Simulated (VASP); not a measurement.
# Cd in VASP: a series of runs

Runs on Cd. Level: PBE. Tasks: relaxation of cell and atoms, relaxation of shape and atoms at fixed volume.

All numbers are computed with VASP 6.6.1; they aren't measurements. Logs are shortened: lines on timing, memory, paths and dates and some standing lists are left out, and cuts for length are marked.

### Step 1. The cell of the first run

Symmetry: Cmcm, No. 63, orthorhombic system. Conventional cell: a = 3.126 Å, b = 5.258 Å, c = 5.514 Å, α = 90.00°, β = 90.00°, γ = 90.00°. Cd (site symmetry m2m) has 12 Cd at 3.06 to 3.30 Å within 4.0 Å.

### Step 2. Relaxation of cell and atoms, PBE

Contents of INCAR:

```
SYSTEM = Cd
PREC = Accurate
ENCUT = 500
EDIFF = 1E-7
ISMEAR = 0
SIGMA = 0.1
LREAL = .FALSE.
LASPH = .TRUE.
NELM = 120
ALGO = Normal
ISIF = 3
LWAVE = .FALSE.
LCHARG = .FALSE.
GGA = PE
IBRION = 2
NSW = 100
EDIFFG = -0.01
GGA_COMPAT = .FALSE.
NELMIN = 4
```

Contents of KPOINTS:

```
Automatic mesh
0
G
  20 20 10
  0 0 0
```

Contents of POSCAR:

```
Cd
1.0
    1.5631955103     -2.6291197951      0.0000000000
    1.5631955103      2.6291197951      0.0000000000
    0.0000000000      0.0000000000      5.5136841429
Cd
2
Direct
    0.6608446101      0.3391553899      0.2500000000
    0.3391553899      0.6608446101      0.7500000000
```

Potentials or basis: VASP PAW PBE potentials, release 64 (Cd).

On the command line:

```
$ cat potpaw_PBE.64/Cd/POTCAR > POTCAR
$ mpirun -np 1 vasp_std > vasp.out
```

OUTCAR:

```text
SYSTEM = Cd
   PREC = Accurate
   ENCUT = 500
   EDIFF = 1E-7
   ISMEAR = 0
   LREAL = .FALSE.
   LASPH = .TRUE.
   NELM = 120
   ISIF = 3
   GGA = PE
   IBRION = 2
   NSW = 100
   EDIFFG = -0.01
   NELMIN = 4

 ion  position               nearest neighbor table
   1  0.661  0.339  0.250-   2 3.23   2 3.23   2 3.30   2 3.30   2 3.30   2 3.30
   2  0.339  0.661  0.750-   1 3.23   1 3.23   1 3.30   1 3.30   1 3.30   1 3.30

  LATTYP: Found a base centered orthorhombic cell.
 ALAT       =     3.1263910206
 B/A-ratio  =     1.6818880158
 C/A-ratio  =     1.7635939032

  Lattice vectors:

 A1 = (   1.5631955103,  -2.6291197951,   0.0000000000)
 A2 = (   1.5631955103,   2.6291197951,   0.0000000000)
 A3 = (   0.0000000000,   0.0000000000,   5.5136841429)

Analysis of symmetry for initial positions (statically):
=====================================================================
 Subroutine PRICEL returns:
 Original cell was already a primitive cell.

 Routine SETGRP: Setting up the symmetry group for a
 base centered orthorhombic supercell.

 Subroutine GETGRP returns: Found  8 space group operations
 (whereof  4 operations were pure point group operations)
 out of a pool of  8 trial point group operations.

The static configuration has the point symmetry C_2h.
 The point group associated with its full space group is D_2h.

Analysis of symmetry for dynamics (positions and initial velocities):
=====================================================================
 Subroutine PRICEL returns:
 Original cell was already a primitive cell.

 Routine SETGRP: Setting up the symmetry group for a
 base centered orthorhombic supercell.

 Subroutine GETGRP returns: Found  8 space group operations
 (whereof  4 operations were pure point group operations)
 out of a pool of  8 trial point group operations.

The dynamic configuration has the point symmetry C_2h.
 The point group associated with its full space group is D_2h.

 Subroutine INISYM returns: Found  8 space group operations
 (whereof  4 operations are pure point group operations),
 and found     1 'primitive' translations

----------------------------------------------------------------------------------------

                                     Primitive cell

  volume of cell :      45.3206

  direct lattice vectors                    reciprocal lattice vectors
     1.563195510 -2.629119795  0.000000000     0.319857623 -0.190177717  0.000000000
     1.563195510  2.629119795  0.000000000     0.319857623  0.190177717  0.000000000
     0.000000000  0.000000000  5.513684143     0.000000000  0.000000000  0.181366936

  length of vectors
     3.058733578  3.058733578  5.513684143     0.372124257  0.372124257  0.181366936

  position of ions in fractional coordinates (direct lattice)
     0.660844610  0.339155390  0.250000000
     0.339155390  0.660844610  0.750000000

  ion indices of the primitive-cell ions
   primitive index   ion index
                 1           1
                 2           2

----------------------------------------------------------------------------------------

 KPOINTS: Automatic mesh

Automatic generation of k-mesh.
 Grid dimensions read from file:
 generate k-points for:   20   20   10

 Generating k-lattice:

  Cartesian coordinates                     Fractional coordinates (reciprocal lattice)
     0.015992881 -0.009508886  0.000000000     0.050000000  0.000000000  0.000000000
     0.015992881  0.009508886  0.000000000     0.000000000  0.050000000  0.000000000
     0.000000000  0.000000000  0.018136694     0.000000000  0.000000000  0.100000000

  Length of vectors
     0.018606213  0.018606213  0.018136694

  Shift w.r.t. Gamma in fractional coordinates (k-lattice)
     0.000000000  0.000000000  0.000000000

 Subroutine IBZKPT returns following result:
 ===========================================

 Found    666 irreducible k-points:

 Following reciprocal coordinates:
            Coordinates               Weight
  0.000000  0.000000  0.000000      1.000000
  0.050000  0.000000  0.000000      4.000000
  0.100000 -0.000000  0.000000      4.000000
  0.150000  0.000000  0.000000      4.000000
  0.200000 -0.000000  0.000000      4.000000
  0.250000  0.000000  0.000000      4.000000
[... 16 lines left out ...]
 -0.400000  0.050000  0.000000      4.000000
 -0.350000  0.050000  0.000000      4.000000
 [... further k-points ...]
   k-points           NKPTS =    666   k-points in BZ     NKDIM =    666   number of bands    NBANDS=     16
   number of dos      NEDOS =    301   number of ions     NIONS =      2
   total plane-waves  NPLWV =  23040
   dimension x,y,z NGX =    24 NGY =   24 NGZ =   40
   dimension x,y,z NGXF=    48 NGYF=   48 NGZF=   80
   ions per type =               2
   NGX,Y,Z   is equivalent  to a cutoff of  13.04, 13.04, 12.06 a.u.
   NGXF,Y,Z  is equivalent  to a cutoff of  26.09, 26.09, 24.12 a.u.
 SYSTEM =  Cd
   PREC   = accura    normal or accurate (medium, high low for compatibility)
   ISTART =      0    job   : 0-new  1-cont  2-samecut
   ICHARG =      2    charge: 1-file 2-atom 10-const
   ISPIN  =      1    spin polarized calculation?
   LNONCOLLINEAR =      F non collinear calculations
   LSORBIT =      F    spin-orbit coupling
   LASPH  =      T    aspherical Exc in radial PAW
   ENCUT  =  500.0 eV  36.75 Ry    6.06 a.u.   5.58  5.58 10.05*2*pi/ulx,y,z
   NELM   =    120;   NELMIN=  4; NELMDL= -5     # of ELM steps
   EDIFF  = 0.1E-06   stopping-criterion for ELM
   LREAL  =      F    real-space projection
   EDIFFG = -.1E-01   stopping-criterion for IOM
   NSW    =    100    number of steps for IOM
   IBRION =      2    ionic relax: 0-MD 1-quasi-New 2-CG
   NFREE  =      1    steps in history (QN), initial steepest desc. (CG)
   ISIF   =      3    stress and relaxation
   ISYM   =      2    0-nonsym 1-usesym 2-fastsym
   POTIM  = 0.5000    time-step for ionic-motion
   TEBEG  =    0.0;   TEEND  =   0.0 temperature during run
   PSTRESS=    0.0 pullay stress
   NELECT =      24.0000    total number of electrons
   NUPDOWN=      -1.0000    fix difference up-down
   EMIN   =  10.00;   EMAX   =-10.00  energy-range for DOS
   EFERMI =   0.00;   METHOD = LEGACY
   ISMEAR =     0;   SIGMA  =   0.10  broadening in eV -4-tet -1-fermi 0-gaus
   EFERMI_NEDOS =   21; number of points for ismear=-14 and -15
   IALGO  =     38    algorithm
   IMIX   =      4    mixing-type and parameters
     AMIX     =   0.40;   BMIX     =  1.00
     AMIX_MAG =   1.60;   BMIX_MAG =  1.00
  volume/ion in A,a.u.               =      22.66       152.92
  Fermi-wavevector in a.u.,A,eV,Ry     =   1.324484  2.502912 23.868128  1.754258
  Thomas-Fermi vector in A             =   2.454015
   LORBIT       =      0    0 simple, 1 ext, 2 COOP (PROOUT), +10 PAW based schemes
   GGA     = PE    functional components
   LHFCALC =     F    Hartree Fock is set to
   AEXX    =    0.0000 exact exchange contribution
   IVDW    =     0    specifies the selected vdW correction
   LEPSILON=     F    determine dielectric tensor
   LRPA    =     F    only Hartree local field effects (RPA)
 conjugate gradient relaxation of ions
 non-spin polarized calculation
 Gauss-broadening in eV      SIGMA  =   0.10
  energy-cutoff  :      500.00
  volume of cell :       45.32
 maximum number of plane-waves:      1176
   NGX = 11   NGY = 11   NGZ = 21

--------------------------------------- Ionic step        1  -------------------------------------------

 number of electron      24.0000000 magnetization

 Free energy of the ion-electron system (eV)
  ---------------------------------------------------
  ext. energy  EPLUGINS =         0.00000000
  ---------------------------------------------------
  free energy    TOTEN  =        -1.48505853 eV

  energy without entropy =       -1.48111529  energy(sigma->0) =       -1.48308691

------------------------ aborting loop because EDIFF is reached ----------------------------------------

  FORCE on cell =-STRESS in cart. coord.  units (eV):
  Direction    XX          YY          ZZ          XY          YZ          ZX
  --------------------------------------------------------------------------------------
  -------------------------------------------------------------------------------------
  Total       -0.0309532      0.1184470      0.1855696      0.0000000     -0.0000000      0.0000000
  in kB       -1.0942610      4.1873492      6.5602737      0.0000000     -0.0000000      0.0000000
  external PRESSURE =       3.2177873 kB  Pullay stress =       0.0000000 kB
[... 89 lines left out ...]
  FREE ENERGIE OF THE ION-ELECTRON SYSTEM (eV)
  ---------------------------------------------------
  free  energy   TOTEN  =        -1.4862719541 eV

  energy  without entropy=       -1.4825216935  energy(sigma->0) =       -1.48439682

[... ionic steps 4 to 11 ...]

--------------------------------------- Ionic step       12  -------------------------------------------

 number of electron      23.9999998 magnetization

------------------------ aborting loop because EDIFF is reached ----------------------------------------

  FORCE on cell =-STRESS in cart. coord.  units (eV):
  Direction    XX          YY          ZZ          XY          YZ          ZX
  --------------------------------------------------------------------------------------
  -------------------------------------------------------------------------------------
  Total       -0.0561294     -0.0582365     -0.0669742      0.0000000      0.0000000      0.0000000
  in kB       -1.9360604     -2.0087412     -2.3101287      0.0000000      0.0000000      0.0000000
  external PRESSURE =      -2.0849768 kB  Pullay stress =       0.0000000 kB
[... 57 lines left out ...]
  energy  without entropy=       -1.4891899658  energy(sigma->0) =       -1.49047531

--------------------------------------- Ionic step       14  -------------------------------------------

 number of electron      23.9999995 magnetization

 Free energy of the ion-electron system (eV)
  ---------------------------------------------------
  ext. energy  EPLUGINS =         0.00000000
  ---------------------------------------------------
  free energy    TOTEN  =        -1.49184730 eV

  energy without entropy =       -1.48920111  energy(sigma->0) =       -1.49052420

 E-fermi :   2.5222     XC(G=0): -10.6690

 val. band max:        2.5166378410   @ k =  -0.3500   0.1500   0.0000
 cond. band min:       2.5233595022   @ k =  -0.3500   0.2000   0.0000
 fundamental gap:      0.0067216612
 Fermi energy:         2.5222111210

 k-point     1 :       0.0000    0.0000    0.0000
  band No.  band energies     occupation
      1      -7.1658      2.00000
      2      -6.9786      2.00000
      3      -6.6255      2.00000
      4      -6.6115      2.00000
      5      -6.5922      2.00000
      6      -6.5718      2.00000
[... 8 lines left out ...]
     15      15.9875      0.00000
     16      16.9523      0.00000
[... 420 lines left out ...]
  band No.  band energies     occupation
      1      -7.1455      2.00000
      2      -6.9881      2.00000
      3      -6.7498      2.00000
      4      -6.4506      2.00000
      5      -6.4498      2.00000
      6      -6.2886      2.00000
[... 8 lines left out ...]
     15       9.9644      0.00000
     16      11.3506      0.00000

 [... further k-points ...]

------------------------ aborting loop because EDIFF is reached ----------------------------------------

  FORCE on cell =-STRESS in cart. coord.  units (eV):
  Direction    XX          YY          ZZ          XY          YZ          ZX
  --------------------------------------------------------------------------------------
  -------------------------------------------------------------------------------------
  Total        0.0104576      0.0171375     -0.0130697      0.0000000      0.0000000      0.0000000
  in kB        0.3626438      0.5942827     -0.4532214      0.0000000      0.0000000      0.0000000
  external PRESSURE =       0.1679017 kB  Pullay stress =       0.0000000 kB
[... 17 lines left out ...]
  FREE ENERGIE OF THE ION-ELECTRON SYSTEM (eV)
  ---------------------------------------------------
  free  energy   TOTEN  =        -1.4918472980 eV

  energy  without entropy=       -1.4892011075  energy(sigma->0) =       -1.49052420

 reached required accuracy - stopping structural energy minimisation
```

It took 59 min on 1 thread of Oxide Virtual Turin-like, shared host; peak memory 0.47 GiB.

What came out:

```
Free energy                           : -1.4918 eV
Relaxed volume                        : 23.10 Å³/atom
Relaxed cell                          : a = 3.012 Å, b = 3.012 Å, c = 5.869 Å, α = 90.00°, β = 90.00°, γ = 119.83°
Space group after relaxing (to 0.1 Å) : P6_3/mmc (No. 194)
Energy gained by relaxing             : 3.4 meV/atom
Ionic steps                           : 14
Pressure after relaxing               : 0.0 GPa
Largest force after relaxing          : 0.007 eV/Å
Band gap on the k mesh                : zero (bands 12 and 13 overlap by 4.18 eV)
```

Forces on the atoms (eV/Å):
```
Cd   0.000 -0.007  0.000
Cd   0.000  0.007  0.000
```

Stress tensor (GPa, compression positive):
```
 0.04  0.00  0.00
 0.00  0.06  0.00
 0.00  0.00 -0.05
```

The path:
```tsv
step	energy change (eV)	largest force (eV/Å)	pressure (GPa)	volume (Å³)
1	0.0000	0.0007	0.32	45.32
2	-0.0009	0.0020	0.00	45.62
3	-0.0012	0.0025	-0.18	45.81
4	-0.0011	0.0035	-0.50	46.20
5	-0.0013	0.0026	-0.29	45.96
6	-0.0020	0.0046	-0.29	45.96
7	-0.0040	0.0089	-0.24	45.96
8	-0.0052	0.0191	0.03	45.94
9	-0.0060	0.0157	0.06	46.00
10	-0.0065	0.0121	0.11	46.06
11	-0.0065	0.0107	0.14	46.09
12	-0.0066	0.0072	-0.21	46.45
13	-0.0067	0.0087	-0.07	46.30
14	-0.0068	0.0071	0.02	46.20
```

Final structure:
```yaml
crystal:
  lattice:
    - [1.50995, -2.60662, 0.00000]
    - [1.50995, 2.60662, 0.00000]
    - [0.00000, 0.00000, 5.86941]
  atoms:
    - { symbol: Cd, position: [0.66241, 0.33759, 0.25000] }
    - { symbol: Cd, position: [0.33759, 0.66241, 0.75000] }
```

### Step 3. Relaxation of shape and atoms at fixed volume, PBE (22.20 Å³/atom)

This run uses another cell than the first one, of 22.20 Å³/atom.

Contents of INCAR:

```
PREC     = Accurate       # precision mode
ENCUT    = 500            # plane-wave cutoff, eV
EDIFF    = 1E-7           # SCF threshold, eV
ISMEAR   = 0              # smearing method
SIGMA    = 0.1            # smearing width, eV
LREAL    = F              # projectors in reciprocal space
LASPH    = T              # aspherical terms in the spheres
NELM     = 120            # most SCF steps
ALGO     = Normal         # electronic algorithm
ISIF     = 4              # what is computed and relaxed
LWAVE    = F              # write WAVECAR
LCHARG   = F              # write CHGCAR
GGA      = PE             # functional
IBRION   = 2              # ionic algorithm
NSW      = 50             # ionic steps
EDIFFG   = -0.01          # ionic threshold
GGA_COMPAT= F            
NELMIN   = 4
```

Contents of KPOINTS:

```
Automatic mesh
0
Gamma
  24 24 10
```

Contents of POSCAR:

```
Cd
1.0
    1.4941251238     -2.5878771375      0.0000000000
    1.4941251238      2.5878771375      0.0000000000
    0.0000000000      0.0000000000      5.7405645354
Cd
2
Direct
    0.3333298178      0.6666701822      0.2500000000
    0.6666701822      0.3333298178      0.7500000000
```

Potentials or basis: VASP PAW PBE potentials, release 64 (Cd).

On the command line:

```
$ cat potpaw_PBE.64/Cd/POTCAR > POTCAR
$ mpirun -np 1 vasp_std > vasp.out
```

Wall time 7.5 min (1 thread of AMD EPYC 9755, shared host); peak memory 0.58 GiB.

Results (log left out):

```yaml
Free_energy: -1.4882 eV
Energy_gained_by_relaxing: 0.7 meV/atom
Ionic_steps: 3
Pressure_after_relaxing: 1.6 GPa
Band_gap_on_the_k_mesh: zero (bands 12 and 13 overlap by 4.29 eV)
```

Step by step:
```tsv
step	energy change (eV)	largest force (eV/Å)	pressure (GPa)	volume (Å³)
1	0.0000	0.0000	1.83	44.39
2	-0.0008	0.0000	1.75	44.39
3	-0.0014	0.0000	1.57	44.39
```

Final structure:
```xyz
2
Lattice="1.5041 -2.6053 0.0000 1.5041 2.6053 0.0000 0.0000 0.0000 5.6643" Properties=species:S:1:pos:R:3 pbc="T T T"
Cd    1.5041    0.8684    1.4161
Cd    1.5041   -0.8684    4.2482
```

Levels at points of the mesh, in eV from the Fermi level:
| k point | band 9 | band 10 | band 11 | band 12 | band 13 | band 14 | band 15 | band 16 |
| --- | --- | --- | --- | --- | --- | --- | --- | --- |
| (0.00, 0.00, 0.00) | -8.69 | -8.47 | -8.47 | -3.04 | -2.92 | 10.43 | 14.32 | 14.54 |
| (0.50, 0.00, 0.00) | -8.22 | -8.20 | -2.28 | -1.85 | 1.93 | 3.00 | 3.03 | 5.17 |
| (0.50, 0.50, 0.00) | -8.22 | -8.20 | -2.28 | -1.85 | 1.93 | 3.00 | 3.03 | 5.17 |
| (0.00, 0.00, 0.50) | -8.58 | -8.58 | -7.23 | -7.23 | 3.66 | 3.66 | 14.64 | 14.64 |
| (0.50, 0.00, 0.50) | -8.21 | -8.21 | -1.47 | -1.47 | 0.00 | 0.00 | 7.97 | 7.97 |
| (0.50, 0.50, 0.50) | -8.21 | -8.21 | -1.47 | -1.47 | 0.00 | 0.00 | 7.97 | 7.97 |
